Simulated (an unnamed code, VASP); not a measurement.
HfTi2S4: VASP beside the unnamed code

```xyz
7
Lattice="3.3785 -0.0508 -0.0386 -1.7333 2.9319 -0.0353 -0.1481 -0.2417 12.8414" Properties=species:S:1:pos:R:3 pbc="T T T"
Hf    0.0031    0.0645    0.0160
Ti   -1.8052    2.7297    9.4744
Ti   -0.0649   -0.1205    3.3345
S     1.5718    0.7055   11.1196
S    -0.1108    1.9379    1.6175
S     1.6371    0.8006    4.7691
S    -0.1183    1.8514    8.0100
```

Change from the starting cell: cell x1, atoms moved at random (sigma 0.05 Å) and cell strained at random (1.5 %), then relaxed without symmetry.

Alike in both runs: task relaxation of cell and atoms; functional PBE; k mesh 6 × 6 × 2; occupations gaussian, width 0.2 eV; no spin polarisation.

|  | VASP | unnamed code |
| --- | --- | --- |
| version | VASP 6.6.1 | unnamed code |
| potentials or method | VASP PAW PBE potentials, release 64 (Hf_pv, Ti_sv, S) | scalar-relativistic, plane waves, PAW |
| plane-wave cutoff (eV) | 600 | 420 |
| valence electrons in the cell | 58 | 74 |

```tsv
	VASP	unnamed code	unnamed code less VASP
gap on the k mesh at the Fermi level, each at its own relaxed structure (eV)	none	none	-
relaxed volume (Å³/atom)	18.17	18.21	+0.044
relaxed length of the cell vector where the two differ most in proportion (Å)	12.902	12.925	+0.0231
```

A gap of «none» marks a metal or a gap that the smearing closes. VASP's potentials hold 58 valence electrons a cell and the unnamed code's 74, so a difference there can come from the potentials and not from the codes.

The k mesh is coarse, so the values compare programs but aren't converged. Neither program's run includes spin-orbit coupling.

Run times:

- unnamed code: 69 s of wall time on 1 thread of an Intel Xeon 6975P-C (Granite Rapids), started by `dft run input.yaml --threads 1 --pin off --max-ram 2560MiB --backend cpu --events-out ev --progress --plain --runs-dir out`.

Each run was timed once on a host shared with other jobs, which can slow it. The unnamed code's time covers its whole relaxation, of 6 steps. The unnamed code was a development build. These times show the scale of the cost.
